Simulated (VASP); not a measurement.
# BaH4 (I4/mmm) in VASP: notebook

BaH4 is run at these levels: LDA; tasks: single point.

Everything below comes from runs of VASP 6.6.1. Logs are shortened: lines on timing, memory, paths and dates and some standing lists are left out, and cuts for length are marked.

### Step 1. The cell of the first run

It takes space group I4/mmm (No. 139, tetragonal). Conventional cell: a = 3.583 Å, b = 3.583 Å, c = 6.257 Å, α = 90.00°, β = 90.00°, γ = 90.00°. Within 3.1 Å of Ba (site symmetry 4/mmm) lie 18 H at 2.38 to 2.82 Å. Within 2.9 Å of H (site symmetry -4m2) lie 12 H at 2.19 to 2.59 Å and 4 Ba at 2.38 Å. Within 0.9 Å of H (site symmetry 4mm) lie 1 H at 0.62 Å.

### Step 2. Single point, LDA

Contents of INCAR:

```
PREC     = Accurate       # precision mode
ENCUT    = 500            # plane-wave cutoff, eV
EDIFF    = 1E-6           # SCF threshold, eV
ISMEAR   = 0              # smearing method
SIGMA    = 0.03           # smearing width, eV
LREAL    = False          # projectors in reciprocal space
LASPH    = True           # aspherical terms in the spheres
NELM     = 120            # most SCF steps
ALGO     = Normal         # electronic algorithm
ISIF     = 2              # what is computed and relaxed
LWAVE    = False          # write WAVECAR
LCHARG   = True           # write CHGCAR
GGA      = CA             # functional
LELF     = True           # ELF
LVHAR    = True         
NBANDS   = 15             # bands
GGA_COMPAT= False
```

Contents of KPOINTS:

```
regular mesh
0
Gamma
  10 10 10
```

Contents of POSCAR:

```
BaH4
1.0
   -1.7913128871      1.7913128871      3.1286870967
    1.7913128871     -1.7913128871      3.1286870967
    1.7913128871      1.7913128871     -3.1286870967
Ba H
1 4
Direct
    0.0000000000      0.0000000000      0.0000000000
    0.7500000000      0.2500000000      0.5000000000
    0.2500000000      0.7500000000      0.5000000000
    0.4504219157      0.4504219157      0.0000000000
    0.5495780843      0.5495780843      0.0000000000
```

Potentials or basis: VASP PAW LDA potentials, release 64 (Ba_sv, H).

Launch:

```sh
$ cat potpaw_LDA.64/Ba_sv/POTCAR potpaw_LDA.64/H/POTCAR > POTCAR
$ mpirun -np 1 vasp_std > vasp.out
```

OUTCAR:

```text
PREC = Accurate
   ENCUT = 500
   EDIFF = 1E-6
   ISMEAR = 0
   LREAL = False
   LASPH = True
   NELM = 120
   ISIF = 2
   GGA = CA

 ion  position               nearest neighbor table
   1  0.000  0.000  0.000-   2 2.38   3 2.38   2 2.38   3 2.38   2 2.38   3 2.38   2 2.38   3 2.38
                             5 2.55   4 2.55   5 2.55   4 2.55   5 2.55   4 2.55   5 2.55   4 2.55
   2  0.750  0.250  0.500-   1 2.38   1 2.38   1 2.38   1 2.38
   3  0.250  0.750  0.500-   1 2.38   1 2.38   1 2.38   1 2.38
   4  0.450  0.450  0.000-   5 0.62   1 2.55   1 2.55   1 2.55   1 2.55   1 2.82
   5  0.550  0.550  0.000-   4 0.62   1 2.55   1 2.55   1 2.55   1 2.55   1 2.82

  LATTYP: Found a body centered tetragonal cell.
 ALAT       =     3.5826257742
 C/A-ratio  =     1.7465888395

  Lattice vectors:

 A1 = (  -1.7913128871,   1.7913128871,   3.1286870967)
 A2 = (   1.7913128871,  -1.7913128871,   3.1286870967)
 A3 = (   1.7913128871,   1.7913128871,  -3.1286870967)

Analysis of symmetry for initial positions (statically):
=====================================================================
 Subroutine PRICEL returns:
 Original cell was already a primitive cell.

 Routine SETGRP: Setting up the symmetry group for a
 body centered tetragonal supercell.

 Subroutine GETGRP returns: Found 16 space group operations
 (whereof 16 operations were pure point group operations)
 out of a pool of 16 trial point group operations.

The static configuration has the point symmetry D_4h.

Analysis of symmetry for dynamics (positions and initial velocities):
=====================================================================
 Subroutine PRICEL returns:
 Original cell was already a primitive cell.

 Routine SETGRP: Setting up the symmetry group for a
 body centered tetragonal supercell.

 Subroutine GETGRP returns: Found 16 space group operations
 (whereof 16 operations were pure point group operations)
 out of a pool of 16 trial point group operations.

The dynamic configuration has the point symmetry D_4h.

 Subroutine INISYM returns: Found 16 space group operations
 (whereof 16 operations are pure point group operations),
 and found     1 'primitive' translations

----------------------------------------------------------------------------------------

                                     Primitive cell

  volume of cell :      40.1573

  direct lattice vectors                    reciprocal lattice vectors
    -1.791312887  1.791312887  3.128687097     0.000000000  0.279124883  0.159811443
     1.791312887 -1.791312887  3.128687097     0.279124883  0.000000000  0.159811443
     1.791312887  1.791312887 -3.128687097     0.279124883  0.279124883  0.000000000

  length of vectors
     4.025703251  4.025703251  4.025703251     0.321637059  0.321637059  0.394742195

  position of ions in fractional coordinates (direct lattice)
     0.000000000  0.000000000  0.000000000
     0.750000000  0.250000000  0.500000000
     0.250000000  0.750000000  0.500000000
     0.450421916  0.450421916  0.000000000
     0.549578084  0.549578084  0.000000000

  ion indices of the primitive-cell ions
   primitive index   ion index
                 1           1
                 2           2
                 3           3
                 4           4
                 5           5

----------------------------------------------------------------------------------------

 KPOINTS: regular mesh

Automatic generation of k-mesh.
 Grid dimensions read from file:
 generate k-points for:   10   10   10

 Generating k-lattice:

  Cartesian coordinates                     Fractional coordinates (reciprocal lattice)
     0.000000000  0.027912488  0.015981144     0.100000000  0.000000000  0.000000000
     0.027912488  0.000000000  0.015981144     0.000000000  0.100000000  0.000000000
     0.027912488  0.027912488  0.000000000     0.000000000  0.000000000  0.100000000

  Length of vectors
     0.032163706  0.032163706  0.039474220

  Shift w.r.t. Gamma in fractional coordinates (k-lattice)
     0.000000000  0.000000000  0.000000000

 Subroutine IBZKPT returns following result:
 ===========================================

 Found    102 irreducible k-points:

 Following reciprocal coordinates:
            Coordinates               Weight
  0.000000  0.000000  0.000000      1.000000
  0.100000 -0.000000  0.000000      8.000000
  0.200000 -0.000000  0.000000      8.000000
  0.300000 -0.000000  0.000000      8.000000
  0.400000 -0.000000  0.000000      8.000000
  0.500000 -0.000000  0.000000      4.000000
[... 16 lines left out ...]
  0.300000  0.300000  0.000000      8.000000
  0.400000  0.300000  0.000000     16.000000
 [... further k-points ...]
   k-points           NKPTS =    102   k-points in BZ     NKDIM =    102   number of bands    NBANDS=     15
   number of dos      NEDOS =    301   number of ions     NIONS =      5
   total plane-waves  NPLWV =  27000
   dimension x,y,z NGX =    30 NGY =   30 NGZ =   30
   dimension x,y,z NGXF=    60 NGYF=   60 NGZF=   60
   ions per type =               1   4
   NGX,Y,Z   is equivalent  to a cutoff of  12.39, 12.39, 12.39 a.u.
   NGXF,Y,Z  is equivalent  to a cutoff of  24.78, 24.78, 24.78 a.u.
 SYSTEM =  unknown system
   PREC   = accura    normal or accurate (medium, high low for compatibility)
   ISTART =      0    job   : 0-new  1-cont  2-samecut
   ICHARG =      2    charge: 1-file 2-atom 10-const
   ISPIN  =      1    spin polarized calculation?
   LNONCOLLINEAR =      F non collinear calculations
   LSORBIT =      F    spin-orbit coupling
   LASPH  =      T    aspherical Exc in radial PAW
   ENCUT  =  500.0 eV  36.75 Ry    6.06 a.u.   7.34  7.34  7.34*2*pi/ulx,y,z
   NELM   =    120;   NELMIN=  2; NELMDL= -5     # of ELM steps
   EDIFF  = 0.1E-05   stopping-criterion for ELM
   LREAL  =      F    real-space projection
   EDIFFG = 0.1E-04   stopping-criterion for IOM
   NSW    =      0    number of steps for IOM
   IBRION =     -1    ionic relax: 0-MD 1-quasi-New 2-CG
   NFREE  =      0    steps in history (QN), initial steepest desc. (CG)
   ISIF   =      2    stress and relaxation
   ISYM   =      2    0-nonsym 1-usesym 2-fastsym
   POTIM  = 0.5000    time-step for ionic-motion
   TEBEG  =    0.0;   TEEND  =   0.0 temperature during run
   PSTRESS=    0.0 pullay stress
   NELECT =      14.0000    total number of electrons
   NUPDOWN=      -1.0000    fix difference up-down
   EMIN   =  10.00;   EMAX   =-10.00  energy-range for DOS
   EFERMI =   0.00;   METHOD = LEGACY
   ISMEAR =     0;   SIGMA  =   0.03  broadening in eV -4-tet -1-fermi 0-gaus
   EFERMI_NEDOS =   21; number of points for ismear=-14 and -15
   IALGO  =     38    algorithm
   IMIX   =      4    mixing-type and parameters
     AMIX     =   0.40;   BMIX     =  1.00
     AMIX_MAG =   1.60;   BMIX_MAG =  1.00
  volume/ion in A,a.u.               =       8.03        54.20
  Fermi-wavevector in a.u.,A,eV,Ry     =   1.152203  2.177349 18.062724  1.327573
  Thomas-Fermi vector in A             =   2.288856
   LORBIT       =      0    0 simple, 1 ext, 2 COOP (PROOUT), +10 PAW based schemes
   GGA     = CA    functional components
   LHFCALC =     F    Hartree Fock is set to
   AEXX    =    0.0000 exact exchange contribution
   IVDW    =     0    specifies the selected vdW correction
   LEPSILON=     F    determine dielectric tensor
   LRPA    =     F    only Hartree local field effects (RPA)
 non-spin polarized calculation
 Gauss-broadening in eV      SIGMA  =   0.03
  energy-cutoff  :      500.00
  volume of cell :       40.16
 maximum number of plane-waves:      1048
 NGX is ok and might be reduce to    30

 number of electron      14.0000001 magnetization

 Free energy of the ion-electron system (eV)
  ---------------------------------------------------
  ext. energy  EPLUGINS =         0.00000000
  ---------------------------------------------------
  free energy    TOTEN  =       -15.83814752 eV

  energy without entropy =      -15.83814752  energy(sigma->0) =      -15.83814752

 E-fermi :   3.6609     XC(G=0): -10.6730

 val. band max:        3.4298404630   @ k =   0.5000   0.5000   0.0000
 cond. band min:       4.2708512577   @ k =   0.5000  -0.0000   0.0000
 fundamental gap:      0.8410107948
 Fermi energy:         3.6609114305

 k-point     1 :       0.0000    0.0000    0.0000
  band No.  band energies     occupation
      1     -23.5385      2.00000
      2      -7.9447      2.00000
      3      -7.8720      2.00000
      4      -7.8720      2.00000
      5      -7.0005      2.00000
      6       0.5438      2.00000
      7       3.0473      2.00000
      8       4.9265      0.00000
      9       6.6797      0.00000
     10       6.6797      0.00000
     11       8.0069      0.00000
     12       8.6865      0.00000
     13      10.5291      0.00000
     14      13.1134      0.00000
     15      13.1134      0.00000

 k-point     2 :       0.1000   -0.0000    0.0000
  band No.  band energies     occupation
      1     -23.5026      2.00000
      2      -8.6243      2.00000
      3      -7.9869      2.00000
      4      -7.8682      2.00000
      5      -6.3218      2.00000
      6       0.5598      2.00000
      7       2.4683      2.00000
      8       5.2558      0.00000
      9       6.8223      0.00000
     10       6.8342      0.00000
     11       8.1630      0.00000
     12       9.3140      0.00000
     13       9.6318      0.00000
     14      13.9194      0.00000
     15      14.4015      0.00000
[... 365 lines left out ...]
      3      -9.4046      2.00000
      4      -8.4809      2.00000
      5      -5.4629      2.00000
      6       0.3262      2.00000
      7       1.7039      2.00000
      8       6.4083      0.00000
      9       8.0378      0.00000
     10       8.6023      0.00000
     11      10.9371      0.00000
     12      13.1067      0.00000
     13      13.6057      0.00000
     14      14.9784      0.00000
     15      15.2604      0.00000

 k-point    24 :       0.4000    0.3000    0.0000
  band No.  band energies     occupation
      1     -23.0045      2.00000
      2     -10.3140      2.00000
      3      -9.4286      2.00000
      4      -8.5103      2.00000
      5      -5.8395      2.00000
      6       0.0484      2.00000
      7       2.1696      2.00000
      8       6.3718      0.00000
      9       8.0208      0.00000
     10       9.5278      0.00000
     11      10.6547      0.00000
     12      13.5257      0.00000
     13      13.7167      0.00000
     14      14.4464      0.00000
     15      16.1524      0.00000

 [... further k-points ...]
[... 5 lines left out ...]
  --------------------------------------------------------------------------------------
  -------------------------------------------------------------------------------------
  Total        7.3598283      7.3598283     12.0929341      0.0000000      0.0000000      0.0000000
  in kB      293.6386640    293.6386640    482.4777012      0.0000000      0.0000000      0.0000000
  external PRESSURE =     356.5850097 kB  Pullay stress =       0.0000000 kB

 VOLUME and BASIS-vectors are now :
 -----------------------------------------------------------------------------
  energy-cutoff  :      500.00
  volume of cell :       40.16
      direct lattice vectors                 reciprocal lattice vectors
    -1.791312887  1.791312887  3.128687097     0.000000000  0.279124883  0.159811443
     1.791312887 -1.791312887  3.128687097     0.279124883  0.000000000  0.159811443
     1.791312887  1.791312887 -3.128687097     0.279124883  0.279124883  0.000000000

 POSITION                                       TOTAL-FORCE (eV/Angst)
 -----------------------------------------------------------------------------------
      0.00000      0.00000      0.00000         0.000000      0.000000      0.000000
      0.00000      1.79131      1.56434         0.000000      0.000000      0.000000
      1.79131      0.00000      1.56434         0.000000      0.000000      0.000000
      0.00000      0.00000      2.81846        -0.000000     -0.000000     -8.806281
      0.00000      0.00000      3.43892         0.000000      0.000000      8.806281
 -----------------------------------------------------------------------------------
    total drift:                                0.000000     -0.000000      0.000000

  FREE ENERGIE OF THE ION-ELECTRON SYSTEM (eV)
  ---------------------------------------------------
  free  energy   TOTEN  =       -15.8381475232 eV

  energy  without entropy=      -15.8381475232  energy(sigma->0) =      -15.83814752
```

Run time: 49 s. Hardware: 1 thread of Intel Xeon 8481C, shared host; peak memory 0.19 GiB.

Results:

```yaml
Free_energy: -15.8381 eV
Pressure: 35.7 GPa
Largest_force: 8.806 eV/Å
Band_gap_on_the_k_mesh: 0.84 eV (least direct gap 0.97 eV)
```

Forces in eV/Å, atoms in the order of the input:
```
Ba   0.000  0.000  0.000
H    0.000  0.000  0.000
H    0.000  0.000  0.000
H    0.000  0.000 -8.806
H    0.000  0.000  8.806
```

Levels at points of the mesh, in eV from the valence-band top:
```
           k point  band 4  band 5  band 6  band 7  band 8  band 9  band 10  band 11
(0.00, 0.00, 0.00)  -11.30  -10.43   -2.89   -0.38    1.50    3.25     3.25     4.58
(0.50, 0.00, 0.00)  -11.26   -7.87   -4.62   -0.12    0.84    2.63     6.96     7.44
(0.50, 0.50, 0.00)  -11.77  -10.55   -4.34    0.00    3.99    4.62     6.10     8.22
(0.50, 0.50, 0.50)  -11.67  -10.25   -3.21   -0.78    5.64    8.17     8.18     8.18
```

Caveat: the stress differs along the axes, from 29 to 48 GPa; spin-orbit coupling is left out, which moves the levels of the heavy elements; forces of over 1 eV/Å act on the atoms, so gaps and moduli don't describe the material at rest.

### Step 3. Single point, LDA

Contents of INCAR:

```
PREC = Accurate ; ENCUT = 500
EDIFF = 1E-6 ; ISMEAR = 0
SIGMA = 0.03 ; LREAL = False
LASPH = True ; NELM = 120
ALGO = Normal ; ISIF = 2
LWAVE = False ; LCHARG = False
NBANDS = 15 ; GGA_COMPAT = False
```

Contents of KPOINTS:

```
Automatic mesh
0
Gamma
  10 10 10
```

Changes to POSCAR since step 2:

```diff
@@ -11,3 +11,3 @@
     0.2500000000      0.7500000000      0.5000000000
-    0.4504219157      0.4504219157      0.0000000000
-    0.5495780843      0.5495780843      0.0000000000
+    0.4064737689      0.4064737689      0.0000000000
+    0.5935262311      0.5935262311      0.0000000000
```

Potentials or basis: VASP PAW LDA potentials, release 64 (Ba_sv, H).

Launch:

```sh
$ cat potpaw_LDA.64/Ba_sv/POTCAR potpaw_LDA.64/H/POTCAR > POTCAR
$ mpirun -np 1 vasp_std > vasp.out
```

It took 59 s on 1 thread of Intel Xeon (Emerald Rapids), shared host; peak memory 0.19 GiB.

It converged, with:

```
Free energy            : -15.9153 eV
Pressure               : 22.5 GPa
Largest force          : 2.295 eV/Å
Band gap on the k mesh : zero (bands 7 and 8 overlap by 0.35 eV)
```

Forces on the atoms (eV/Å):
```
Ba   0.000  0.000  0.000
H    0.000  0.000  0.000
H    0.000  0.000  0.000
H    0.000  0.000  2.295
H    0.000  0.000 -2.295
```

Stress tensor (GPa, compression positive):
```
23.65  0.00  0.00
 0.00 23.65  0.00
 0.00  0.00 20.06
```

Levels at points of the mesh, in eV from the Fermi level:
```tsv
k point	band 4	band 5	band 6	band 7	band 8	band 9	band 10	band 11
(0.00, 0.00, 0.00)	-10.83	-8.18	-0.72	-0.37	1.58	1.95	3.34	3.34
(0.50, 0.00, 0.00)	-10.81	-4.89	-4.51	0.02	0.42	3.07	6.19	7.36
(0.50, 0.50, 0.00)	-11.53	-7.53	-4.31	0.05	1.43	6.04	6.38	9.51
(0.50, 0.50, 0.50)	-11.23	-7.16	-3.03	-1.18	7.21	8.17	8.40	8.40
```

Caveat: the cell stands under pressure; spin-orbit coupling is left out, which moves the levels of the heavy elements; forces of over 1 eV/Å act on the atoms, so gaps and moduli don't describe the material at rest.

### Step 4. Single point, LDA

Contents of INCAR:

```
PREC = Accurate
ENCUT = 500
EDIFF = 1E-6
ISMEAR = 0
SIGMA = 0.03
LREAL = F
LASPH = T
NELM = 120
ALGO = Normal
ISIF = 2
LWAVE = F
LCHARG = F
GGA = CA
NBANDS = 15
GGA_COMPAT = F
```

Contents of KPOINTS:

```
regular mesh
0
Gamma
  10 10 10
```

Changes to POSCAR since step 3:

```diff
@@ -11,3 +11,3 @@
     0.2500000000      0.7500000000      0.5000000000
-    0.4064737689      0.4064737689      0.0000000000
-    0.5935262311      0.5935262311      0.0000000000
+    0.4344407714      0.4344407714      0.0000000000
+    0.5655592286      0.5655592286      0.0000000000
```

Launch:

```sh
$ cat potpaw_LDA.64/Ba_sv/POTCAR potpaw_LDA.64/H/POTCAR > POTCAR
$ mpirun -np 1 vasp_std > vasp.out
```

It took 40 s on 1 thread of Intel Xeon 8481C, shared host; peak memory 0.19 GiB.

Results (log left out):

- Free energy: -16.5225 eV
- Pressure: 27.9 GPa
- Band gap on the k mesh: 0.69 eV (least direct gap 0.79 eV)

Forces in eV/Å, atoms in the order of the input:
```
Ba   0.000  0.000  0.000
H    0.000  0.000  0.000
H    0.000  0.000  0.000
H    0.000  0.000  0.002
H    0.000  0.000 -0.002
```

Stress tensor (GPa, compression positive):
```
28.02  0.00  0.00
 0.00 28.02  0.00
 0.00  0.00 27.77
```

Levels at points of the mesh, in eV from the valence-band top:
| k point | band 4 | band 5 | band 6 | band 7 | band 8 | band 9 | band 10 | band 11 |
| --- | --- | --- | --- | --- | --- | --- | --- | --- |
| (0.00, 0.00, 0.00) | -11.17 | -9.42 | -2.23 | -0.40 | 1.61 | 3.25 | 3.25 | 3.35 |
| (0.50, 0.00, 0.00) | -11.13 | -6.55 | -4.73 | -0.10 | 0.69 | 2.71 | 6.98 | 7.06 |
| (0.50, 0.50, 0.00) | -11.71 | -9.34 | -4.35 | 0.00 | 2.95 | 5.21 | 6.16 | 8.61 |
| (0.50, 0.50, 0.50) | -11.55 | -9.01 | -3.17 | -0.93 | 6.56 | 8.19 | 8.19 | 8.31 |

Caveat: the cell stands under pressure; spin-orbit coupling is left out, which moves the levels of the heavy elements.

### Step 5. Overview

| cell | gap on the mesh (eV) | pressure (GPa) | largest force (eV/Å) |
| --- | --- | --- | --- |
| as given, atomic positions A | 0.84 | 35.7 | 8.81 |
| as given, atomic positions B | none | 22.5 | 2.29 |
| as given, atomic positions C | 0.69 | 27.9 | - |

Alike in all rows: task single point; level LDA; potentials or basis VASP PAW LDA potentials, release 64 (Ba_sv, H); no spin polarisation; k mesh 10 × 10 × 10; cutoff (eV) 500; smearing gaussian 0.03 eV.

Caveats: spin-orbit coupling is left out, which moves the levels of the heavy elements; forces of over 1 eV/Å act on the atoms, so gaps and moduli don't describe the material at rest (at least some runs); the cell stands under pressure (at least some runs); the stress differs along the axes, from 29 to 48 GPa (at least some runs).

Total energies depend on the potentials used, so only differences within one code and one set of settings carry meaning.

The gap in the log of VASP goes by the Fermi energy; the results here count the filled bands.